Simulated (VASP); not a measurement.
Wanted: the native input for a VASP 6.6.1 run.

- Task: single point
- Functional: PBE
- Potentials or basis: VASP PAW PBE potentials, release 64 (Al, O, Ni)
- Cutoff: 520 eV
- k mesh: 1 × 1 × 1
- Occupations: fermi-dirac, width 0.01 eV
- Spin: no spin polarisation
- Dipole correction: no
- Further INCAR settings: LREAL = Auto; ALGO = Normal; EDIFF = 1e-06; NBANDS = 127

The structure of Al16NiO24 (a cell with a defect) lies in POSCAR:

```
Al16NiO24
1.0
    2.4039417600      1.3879164200      4.3742070900
   -4.8078835200      2.7758328500      8.7484141900
    0.0000000000     -5.5516656900      8.7484141900
Al O Ni
16 24 1
Direct
    0.6430583105      0.3224083363      0.3271815957
    0.8484298701      0.4321431637      0.4268830419
    0.1526199066      0.0783578399      0.0728249795
    0.3782607475      0.1636763461      0.1912425099
    0.6494707052      0.3250737552      0.8095733272
    0.8308621332      0.4289480330      0.9127019748
    0.1425503184      0.0751192623      0.5778682692
    0.3512854663      0.1753713040      0.6788352368
    0.6488023026      0.8251474755      0.3245821954
    0.8521874099      0.9268953550      0.4278424903
    0.1444679982      0.5914745318      0.0723588135
    0.3498653763      0.6796782773      0.1798840647
    0.6434541771      0.8272950770      0.8218772030
    0.8450017234      0.9315416881      0.9240004842
    0.1425521262      0.5758510991      0.5714477440
    0.3456705676      0.6824797022      0.6707533633
    0.4445359271      0.0197973763      0.3863476368
    0.9409674293      0.1252193185      0.2801406155
    0.0535349043      0.3687495308      0.2475948860
    0.7542498809      0.2197151370      0.0335123366
    0.2468168237      0.2843775778      0.4682212312
    0.5335973880      0.4850096793      0.1224292698
    0.4442189864      0.0201530614      0.8794453103
    0.9491248407      0.1267089432      0.7737675570
    0.0352068506      0.3787721169      0.7133464931
    0.7423355326      0.2162415920      0.5408966168
    0.2744482764      0.2790437137      0.9145572266
    0.5463026577      0.4841558168      0.6158308588
    0.4407468960      0.5259665419      0.3778525538
    0.9373212551      0.6349406542      0.2747542399
    0.0532544868      0.8759679113      0.2255530772
    0.7421440624      0.7221044539      0.0368934669
    0.2502918046      0.7879639566      0.4632667895
    0.5545125374      0.9827384181      0.1207620698
    0.4431773869      0.5381785180      0.8676015543
    0.9375332938      0.6347933396      0.7672762187
    0.0515140482      0.8735610491      0.7259483684
    0.7486136978      0.7189266786      0.5311111474
    0.2420758378      0.7907363396      0.9643968560
    0.5532410472      0.9775089678      0.6220082459
    1.0925092716      0.3992180037      0.0459100062
```

One way to write it, as run:

INCAR

```
SYSTEM = Al16NiO24
PREC     = Accurate       ! precision mode
ENCUT    = 520            ! plane-wave cutoff, eV
EDIFF    = 1E-6           ! SCF threshold, eV
ISMEAR   = -1             ! smearing method
SIGMA    = 0.01           ! smearing width, eV
LREAL    = Auto         
LASPH    = .True.         ! aspherical terms in the spheres
NELM     = 120            ! most SCF steps
ALGO     = Normal         ! electronic algorithm
ISIF     = 2              ! what is computed and relaxed
LWAVE    = .False.        ! write WAVECAR
LCHARG   = .False.        ! write CHGCAR
GGA      = PE             ! functional
NBANDS   = 127            ! bands
GGA_COMPAT= .False.
```

KPOINTS

```
regular mesh
0
Gamma
  1 1 1
  0 0 0
```

Potentials or basis: VASP PAW PBE potentials, release 64 (Al, O, Ni).

Run with:

```sh
$ cat potpaw_PBE.64/Al/POTCAR potpaw_PBE.64/O/POTCAR potpaw_PBE.64/Ni/POTCAR > POTCAR
$ mpirun -np 1 vasp_gam > vasp.out
```

It gave:

```yaml
Pressure: 9.9 GPa
Largest_force: 0.066 eV/Å
Band_gap_on_the_k_mesh: 2.07 eV
```

Caveat: the k points lie up to 1.22 Å⁻¹ apart; the run has no spin polarisation.

Wall time 4.3 min on 1 thread of Intel Xeon 8481C, with other jobs on the host, peak memory 0.53 GiB.
